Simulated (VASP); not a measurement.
Crystal: GaBiSe4.

```
Ga Bi Se
1.0
     5.22552    0.00000    0.00000
     0.00000    5.22552    0.00000
     0.00000    0.00000    5.87573
Ga Bi Se
1 1 4
Direct
  0.00000 0.00000 0.00000
  0.50000 0.50000 0.50000
  0.00000 0.50000 0.50000
  0.50000 0.00000 0.50000
  0.00000 0.00000 0.50000
  0.50000 0.50000 0.00000
```

The cell was generated, and may not be a known phase.

```yaml
Program: VASP 6.6.1
Task: relaxation of cell and atoms
Functional: PBE
Potentials_or_basis: VASP PAW PBE potentials, release 64 (Ga_d, Bi_d, Se)
Cutoff: 600 eV
k_mesh: 4 × 4 × 4
Occupations: gaussian, width 0.1 eV
Spin: no spin polarisation
```

At the start: pressure 8.4 GPa; volume 26.74 Å³/atom.

Where does the relaxation end?

Over 7 steps the energy falls by 143.6 meV/atom and the volume is 30.19 Å³/atom (+12.9 %); space group P4/mmm (No. 123, to 0.1 Å) before and after.

The path:
| step | energy change (eV) | largest force (eV/Å) | pressure (GPa) | volume (Å³) |
| --- | --- | --- | --- | --- |
| 1 | 0.0000 | 0.0000 | 8.41 | 160.44 |
| 2 | -0.7573 | 0.0000 | -2.20 | 194.79 |
| 3 | -0.8105 | 0.0000 | -0.53 | 186.03 |
| 4 | -0.8107 | 0.0000 | -0.66 | 186.66 |
| 5 | -0.8472 | 0.0000 | -0.33 | 184.10 |
| 6 | -0.8601 | 0.0000 | -0.03 | 182.01 |
| 7 | -0.8614 | 0.0000 | 0.11 | 181.13 |

Final structure:
```yaml
crystal:
  lattice:
    - [5.65253, 0.00000, 0.00000]
    - [0.00000, 5.65253, 0.00000]
    - [0.00000, 0.00000, 5.66903]
  atoms:
    - { symbol: Ga, position: [0.00000, 0.00000, 0.00000] }
    - { symbol: Bi, position: [0.50000, 0.50000, 0.50000] }
    - { symbol: Se, position: [0.00000, 0.50000, 0.50000] }
    - { symbol: Se, position: [0.50000, 0.00000, 0.50000] }
    - { symbol: Se, position: [0.00000, 0.00000, 0.50000] }
    - { symbol: Se, position: [0.50000, 0.50000, 0.00000] }
```

The PBE cell relaxation behind this (6 atoms in its input) took 5.4 min of wall time on one MPI rank of AMD EPYC 9R45 (Zen 5). The command was `mpirun -np 1 vasp_std > vasp.out`. The host was shared with other jobs, which can slow a run.
